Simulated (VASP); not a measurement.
Runs of VASP 6.6.1 on CoPtO2. The structure is that of space group R-3m (No. 166), or close to it. The cells are those of the table. 

```tsv
cell	gap on the mesh (eV)	pressure (GPa)	largest force (eV/Å)
a = 6.085 Å, angles 26.3°, 4 atoms	none	21.4	0.39
a = 5.999 Å, angles 26.7°, 4 atoms	none	27.9	0.13
a = 6.258 Å, angles 25.6°, 4 atoms	none	(b)	0.64
a = 6.172 Å, angles 25.9°, 4 atoms	none	(a)	0.56
a = 6.006 Å, angles 27.1°, 4 atoms	none	18.4	0.21
a = 6.345 Å, angles 25.2°, 4 atoms	none	6.5	0.65
```

Alike in all rows: task single point; level PBE; potentials or basis VASP PAW PBE potentials, release 64 (Co, Pt, O); no spin polarisation; k mesh 18 × 18 × 18; cutoff (eV) 520; smearing gaussian 0.15 eV.

Fill in the values left out.

(a) 15.7; (b) 10.5.

Caveats: spin-orbit coupling is left out, which moves the levels of the heavy elements; an odd number of electrons without spin polarisation forces a metal; a magnetic or distorted state may lie lower; the run has no spin polarisation; semilocal functionals often make such compounds metallic where correlation or magnetic order opens a gap, which also shifts bond lengths; the cell stands under pressure (at least some runs); the stress differs along the axes, from 25 to 35 GPa (at least some runs).

A k mesh can miss the band edges, and the runs leave out spin-orbit coupling on Pt.

A gap of «none» marks levels without a gap at the run's occupations.

Time and hardware: 6 timed runs behind this (PBE single point; inputs of 4 atoms) took 19 to 65 min of wall time each (median 35 min), on one MPI rank of AMD EPYC 9755 or Intel Xeon 6975P-C (Granite Rapids). Launch command: `mpirun -np 1 vasp_std > vasp.out`. The hosts were shared with other jobs, which can slow a run.
